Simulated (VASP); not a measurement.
**NaHF2: single point with LDA**

NaHF2:

```
CELL_PARAMETERS angstrom
1.69729 0.97993 4.57083
-1.69729 0.97993 4.57083
0.00000 -1.95986 4.57083
ATOMIC_POSITIONS crystal
Na 0.00000 0.00000 0.00000
H 0.49793 0.49793 0.49793
F 0.58499 0.58499 0.58499
F 0.41708 0.41708 0.41708
```

This cell differs from its parent crystal: shortest bond scaled by 1.05.

```json
{
  "Program": "VASP 6.6.1",
  "Task": "single point",
  "Functional": "LDA",
  "Potentials or basis": "VASP PAW LDA potentials, release 64 (Na_pv, H, F)",
  "Cutoff": "520 eV",
  "k mesh": "7 × 7 × 7",
  "Occupations": "fermi-dirac, width 0.03 eV",
  "Spin": "no spin polarisation"
}
```

```json
{"Pressure": "-2.0 GPa", "Largest force": "0.421 eV/Å", "Band gap on the k mesh": "6.67 eV (least direct gap 6.85 eV)"}
```

Forces in eV/Å, atoms in the order of the input:
```
Na   0.000  0.000 -0.067
H    0.000  0.000  0.421
F    0.000  0.000 -0.296
F    0.000  0.000 -0.057
```

Stress tensor (GPa, compression positive):
```
-1.50  0.00  0.00
 0.00 -1.50  0.00
 0.00  0.00 -2.85
```

Levels at points of the mesh, in eV from the valence-band top:
```csv
k point,band 8,band 9,band 10,band 11,band 12,band 13,band 14,band 15
"(0.00, 0.00, 0.00)",-0.66,-0.25,-0.18,-0.18,6.67,13.00,14.31,17.16
```

Run time: 47 s on 1 thread of Intel(R) Xeon(R) Platinum 8488C (Sapphire Rapids), with other jobs on the host, peak memory 0.19 GiB.

Caveat: the cell differs from its parent crystal (shortest bond scaled by 1.05). A k mesh can miss the band edges.
